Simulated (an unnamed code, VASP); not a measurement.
# One calculation of ZnO, two programs

```xyz
4
Lattice="3.2310 0.0000 0.0000 -1.6155 2.7981 0.0000 0.0000 0.0000 5.2154" Properties=species:S:1:pos:R:3 pbc="T T T"
Zn    0.0000    1.8654    0.0106
Zn    1.6155    0.9327    2.6183
O     0.0000    1.8654    1.9869
O     1.6155    0.9327    4.5946
```

Alike in both runs: task single point; functional r2SCAN; k mesh 9 × 9 × 6; occupations gaussian, width 0.02 eV; no spin polarisation.

```csv
,VASP,unnamed code
version,VASP 6.6.1,unnamed code
potentials or method,"VASP PAW PBE potentials, release 64 (Zn, O_h)","scalar-relativistic, plane waves, PAW"
plane-wave cutoff (eV),1480,500
valence electrons in the cell,36,36
```

The unnamed code gave:

* gap on the k mesh at the Fermi level (eV): 1.23
* least direct gap on the mesh (eV): 1.23
* pressure (GPa): 0.3
* traceless stress, the component that is largest in VASP (GPa): -0.10
* rms of the force components (eV/Å): 0.003

Problem. Estimate VASP's values.

Solution. gap on the k mesh at the Fermi level (eV): 1.24; least direct gap on the mesh (eV): 1.24; pressure (GPa): 1.2; traceless stress, the component that is largest in VASP (GPa): -0.10; rms of the force components (eV/Å): 0.001.

VASP's potentials were made for PBE, not for r2SCAN. Atom by atom the forces differ by 0.002 eV/Å (rms over components). The functional is the same, so the differences come from potentials, cutoffs and numerics.

How long it took:

- unnamed code: 17 s of wall time on 2 threads of an Intel Xeon at 2.6 GHz (Ice Lake), started by `dft run input.yaml --threads 2 --pin off --max-ram 6144MiB --backend cpu --events-out ev --progress --plain --runs-dir out`.

Each run was timed once on a shared host, so it is rough. A time includes anything else that the run computed. The unnamed code was a development build. These times show the scale of the cost.
